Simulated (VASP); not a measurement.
Si2Ni, 3 atoms in the cell. The structure is orthorhombic, space group Immm (No. 71). Conventional cell: a = 3.563 Å, b = 4.140 Å, c = 5.447 Å, α = 90.00°, β = 90.00°, γ = 90.00°. Si (site symmetry mm2) has 4 Ni at 2.24 to 2.48 Å and 6 Si at 2.72 to 2.73 Å within 3.0 Å. Ni (site symmetry mmm) has 8 Si at 2.24 to 2.48 Å within 3.0 Å.  This cell differs from its parent crystal: strain -0.1500 x Voigt [0, 0, 0, 1, 0, 0].

```yaml
Program: VASP 6.6.1
Task: single point
Functional: PBE
Potentials_or_basis: VASP PAW PBE potentials, release 64 (Si, Ni)
Cutoff: 520 eV
k_mesh: 16 × 16 × 16
Occupations: gaussian, width 0.15 eV
Spin: no spin polarisation
Dipole_correction: no
Further_INCAR_settings: ALGO = Normal; EDIFF = 1e-06; NBANDS = 16
```

Potentials or basis: VASP PAW PBE potentials, release 64 (Si, Ni).

Command:

```sh
$ cat potpaw_PBE.64/Si/POTCAR potpaw_PBE.64/Ni/POTCAR > POTCAR
$ mpirun -np 1 vasp_std > vasp.out
```

Hardware: 1 thread of Intel Xeon 8259CL, on a shared host.

Problem. Estimate the wall time of this run.

Solution. Run time: 13 min on 1 thread of Intel Xeon 8259CL, on a shared host, peak memory 0.48 GiB. Counts: scf iterations 14, k points 621.
